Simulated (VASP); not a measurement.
Set up this calculation in VASP 6.6.1, as the native input.

| Item | Value |
| --- | --- |
| Task | single point |
| Functional | r2SCAN |
| Potentials or basis | VASP PAW PBE potentials, release 64 (Zr_sv, B) |
| Cutoff | 550 eV |
| k mesh | 10 × 10 × 8 |
| Occupations | fermi-dirac, width 0.1 eV |
| Spin | no spin polarisation |
| Dipole correction | no |
| Further INCAR settings | ALGO = Normal; EDIFF = 1e-06; NBANDS = 16 |

ZrB2:

```xyz
3
Lattice="3.1700 0.0000 0.0000 -1.5850 2.7453 0.0000 0.0000 0.0000 3.5330" Properties=species:S:1:pos:R:3 pbc="T T T"
Zr    0.0000    0.0000    0.0000
B     0.0000    1.8302    1.7665
B     1.5850    0.9151    1.7665
```

The input as run:

POSCAR

```
ZrB2
1.0
    3.1700000000      0.0000000000      0.0000000000
   -1.5850000000      2.7453005300      0.0000000000
    0.0000000000      0.0000000000      3.5330000000
Zr B
1 2
Direct
    0.0000000000      0.0000000000      0.0000000000
    0.3333333333      0.6666666667      0.5000000000
    0.6666666667      0.3333333333      0.5000000000
```

INCAR.step1

```
SYSTEM = ZrB2
PREC = Accurate ; ENCUT = 550
ISMEAR = -1 ; SIGMA = 0.1
LREAL = .FALSE. ; LASPH = .TRUE.
NELM = 120 ; NBANDS = 16
GGA = PE ; ALGO = Normal
EDIFF = 1E-5 ; LWAVE = .TRUE.
LCHARG = .FALSE. ; GGA_COMPAT = .FALSE.
```

INCAR.step2

```
SYSTEM = ZrB2
PREC = Accurate ; ENCUT = 550
EDIFF = 1E-6 ; ISMEAR = -1
SIGMA = 0.1 ; LREAL = .FALSE.
LASPH = .TRUE. ; NELM = 120
ALGO = Normal ; ISIF = 2
LWAVE = .FALSE. ; LCHARG = .FALSE.
METAGGA = R2SCAN ; LMIXTAU = .TRUE.
NBANDS = 16 ; ISTART = 1
GGA_COMPAT = .FALSE.
```

KPOINTS

```
regular mesh
0
G
  10 10 8
  0 0 0
```

Potentials or basis: VASP PAW PBE potentials, release 64 (Zr_sv, B).

Run with:

```bash
$ cat potpaw_PBE.64/Zr_sv/POTCAR potpaw_PBE.64/B/POTCAR > POTCAR
$ cp INCAR.step1 INCAR
$ mpirun -np 1 vasp_std > vasp.out
$ cp INCAR.step2 INCAR
$ mpirun -np 1 vasp_std > vasp.out
```

Results of the run:

```
Pressure               : 0.9 GPa
Band gap on the k mesh : zero (bands 9 and 10 overlap by 0.86 eV)
```

Caveat: the PAW data sets were made with another functional, which shifts forces and pressure a little.

Wall time 88 s on 1 thread of Intel Xeon 8481C (shared host), peak memory 0.17 GiB.
